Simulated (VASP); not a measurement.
**Cd: relaxation of volume and atoms at fixed shape with LDA**

The system is Cd.

```
Cd
1.0
     2.97887    0.00000    0.00000
    -1.48944    2.57978    0.00000
     0.00000    0.00000    5.61765
Cd
2
Cartesian
  0.0000 1.7199 1.4044
  1.4894 0.8599 4.2132
```

```yaml
Program: VASP 6.6.1
Task: relaxation of volume and atoms at fixed shape
Functional: LDA
Potentials_or_basis: VASP PAW LDA potentials, release 64 (Cd)
Cutoff: 500 eV
k_mesh: 9 × 9 × 4
Occupations: fermi-dirac, width 0.1 eV
Spin: no spin polarisation
Dipole_correction: no
Further_INCAR_settings: ALGO = Normal; EDIFF = 1e-07; IBRION = 2; EDIFFG = -0.03; NSW = 80; ISIF = 8
```

| Item | Value |
| --- | --- |
| Relaxed volume | 20.31 Å³/atom |
| Relaxed cell | a = 2.919 Å, b = 2.919 Å, c = 5.505 Å, α = 90.00°, β = 90.00°, γ = 120.00° |
| Space group after relaxing (to 0.1 Å) | P6_3/mmc (No. 194) |
| Energy gained by relaxing | 14.6 meV/atom |
| Ionic steps | 3 |
| Pressure after relaxing | 0.0 GPa |
| Band gap on the k mesh | zero (bands 12 and 13 overlap by 4.07 eV) |

Stress tensor (GPa, compression positive):
```
-0.31  0.00  0.00
 0.00 -0.31  0.00
 0.00  0.00  0.63
```

Step by step:
```tsv
step	energy change (eV)	largest force (eV/Å)	pressure (GPa)	volume (Å³)
1	0.0000	0.0000	-3.44	43.17
2	-0.0288	0.0000	0.48	40.34
3	-0.0293	0.0000	0.00	40.62
```

Final structure:
```yaml
crystal:
  lattice:
    - [2.91902, 0.00000, 0.00000]
    - [-1.45951, 2.52795, 0.00000]
    - [0.00000, 0.00000, 5.50479]
  atoms:
    - { symbol: Cd, position: [0.33333, 0.66667, 0.25000] }
    - { symbol: Cd, position: [0.66667, 0.33333, 0.75000] }
```

Levels at points of the mesh, in eV from the Fermi level:
```tsv
k point	band 8	band 9	band 10	band 11	band 12	band 13	band 14	band 15	band 16
(0.00, 0.00, 0.00)	-9.00	-9.00	-8.70	-8.70	-3.55	-3.25	10.65	14.58	15.21
(0.00, 0.00, 0.50)	-8.83	-8.83	-8.83	-7.96	-7.96	3.65	3.65	14.90	14.90
```

Run time: 70 s on 1 thread of AMD EPYC 7R13, with other jobs on the host, peak memory 0.16 GiB.

LDA usually gives volumes a few per cent too small. Zero-point motion and thermal expansion aren't in these numbers.
